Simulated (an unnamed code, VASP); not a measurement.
In3Sb2As in VASP and in the unnamed code

```
In Sb As
1.0
     4.59121    0.00000    0.00000
    -2.29561    3.97611    0.00000
     0.00000    0.00000   11.24489
In Sb As
3 2 1
Direct
  0.00000 0.00000 0.01258
  0.33333 0.66667 0.66728
  0.66667 0.33333 0.32055
  0.33333 0.66667 0.92175
  0.66667 0.33333 0.57687
  0.00000 0.00000 0.25097
```

Alike in both runs: functional PBE; k mesh 12 × 12 × 4; occupations fermi-dirac, width 0.15 eV; no spin polarisation.

The unnamed code relaxed the structure, and its values are those at the end. VASP's run is a single point on that final structure, the one shown.

```csv
,VASP,unnamed code
version,VASP 6.6.1,unnamed code
potentials or method,"VASP PAW PBE potentials, release 64 (In_d, Sb, As)","scalar-relativistic, plane waves, PAW"
plane-wave cutoff (eV),500,420
valence electrons in the cell,54,84
```

|  | VASP | unnamed code | unnamed code less VASP |
| --- | --- | --- | --- |
| gap on the k mesh at the Fermi level (eV) | none | none | - |
| pressure (GPa) | 0.0 | 0.0 | 0.00 |

A gap of «none» marks a metal or a gap that the smearing closes. VASP's potentials hold 54 valence electrons a cell and the unnamed code's 84, so a difference there can come from the potentials and not from the codes.

Spin-orbit coupling is off throughout.

Time and hardware:

|  | VASP | unnamed code |
| --- | --- | --- |
| wall time | not given | 68 s |
| run on | 1 core | 4 threads |
| processor | Intel Xeon | Intel Xeon Platinum 8375C (Ice Lake) |
| launch command | `mpirun -np 1 vasp_std > vasp.out` | `dft run input.yaml --threads 4 --pin off --max-ram 8192MiB --backend cpu --events-out ev --progress --plain --runs-dir out` |

Each run was timed once on a shared host, so it is rough. The unnamed code's time covers its whole relaxation, of 4 steps. The unnamed code was a development build. These times show the scale of the cost.
